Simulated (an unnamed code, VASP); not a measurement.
# MgSi3N2: VASP beside the unnamed code

```xyz
6
Lattice="0.0000 2.8475 6.0574 3.1289 0.0000 6.0574 3.1289 2.8475 0.0000" Properties=species:S:1:pos:R:3 pbc="T T T"
Mg    0.0000    0.0000    0.0000
Si    3.1289    2.8475    3.8112
Si    3.1289    2.8475    8.3036
Si    3.1289    2.8475    6.0574
N     3.1289    1.4238    3.0287
N     0.0000    1.4238    3.0287
```

Alike in both runs: functional PBE; k mesh 6 × 6 × 6; occupations gaussian, width 0.1 eV; no spin polarisation.

The unnamed code relaxed the structure, and its values are those at the end. VASP's run is a single point on that final structure, the one shown.

|  | VASP | unnamed code |
| --- | --- | --- |
| version | VASP 6.6.1 | unnamed code |
| potentials or method | VASP PAW PBE potentials, release 64 (Mg, Si, N) | scalar-relativistic, plane waves, PAW |
| plane-wave cutoff (eV) | 520 | 420 |
| valence electrons in the cell | 24 | 32 |

The unnamed code gave:

| Quantity | Value |
| --- | --- |
| gap on the k mesh at the Fermi level (eV) | none |
| pressure (GPa) | 0.2 |

Problem. Which values does VASP return?

Solution. gap on the k mesh at the Fermi level (eV): none; pressure (GPa): 0.1.

A gap of «none» marks a metal or a gap that the smearing closes. The functional is the same, so the differences come from potentials, cutoffs and numerics. VASP's potentials hold 24 valence electrons a cell and the unnamed code's 32, so a difference there can come from the potentials and not from the codes.

Cost of the runs:

- unnamed code: 113 s of wall time on 1 thread of an AMD EPYC (Zen 3), started by `dft run input.yaml --threads 1 --pin off --max-ram 2560MiB --backend cpu --events-out ev --progress --plain --runs-dir out`.

Each run was timed once on a host shared with other jobs, which can slow it. The unnamed code's time covers its whole relaxation, of 12 steps. The unnamed code was a development build.
